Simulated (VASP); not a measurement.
Here is a VASP 6.6.1 calculation.

File INCAR:

```
ALGO = Normal ; EDIFF = 1E-6
ENCUT = 500 ; GGA = PS
GGA_COMPAT = F ; ISIF = 2
ISMEAR = 0 ; LASPH = T
LCHARG = F ; LREAL = F
LWAVE = F ; NBANDS = 55
NELM = 120 ; PREC = Accurate
SIGMA = 0.02
```

Contents of KPOINTS:

```
k-points
0
Gamma
  6 6 6
```

POSCAR

```
CsPbBr3
1.0
   -4.0572464289      4.0572464289      5.9540720464
    4.0572464289     -4.0572464289      5.9540720464
    4.0572464289      4.0572464289     -5.9540720464
Cs Pb Br
2 2 6
Direct
    0.7500000000      0.2500000000      0.5000000000
    0.2500000000      0.7500000000      0.5000000000
    0.0000000000      0.0000000000      0.0000000000
    0.5000000000      0.5000000000      0.0000000000
    0.2500000000      0.2500000000      0.0000000000
    0.7500000000      0.7500000000      0.0000000000
    0.6844027349      0.1844027349      0.8688054699
    0.3155972651      0.8155972651      0.1311945301
    0.1844027349      0.3155972651      0.5000000000
    0.8155972651      0.6844027349      0.5000000000
```

Potentials or basis: VASP PAW PBE potentials, release 64 (Cs_sv, Pb_d, Br).

Run with:

```sh
$ cat potpaw_PBE.64/Cs_sv/POTCAR potpaw_PBE.64/Pb_d/POTCAR potpaw_PBE.64/Br/POTCAR > POTCAR
$ mpirun -np 1 vasp_std > vasp.out
```

(1) Estimate the largest force.

(2) Estimate the band gap on the k mesh.

(3) Estimate the pressure.

## Answers

(1) 0.003 eV/Å.

(2) 1.65 eV.

(3) 0.0 GPa.

Caveat: the PAW data sets were made with another functional, which shifts forces and pressure a little; spin-orbit coupling is left out, which moves the levels of the heavy elements.

Cost: a run of the PBEsol single point behind this (10 atoms in its input) took 16 min on one MPI rank of Intel Xeon Platinum 8488C (Sapphire Rapids). The host was shared with other jobs.
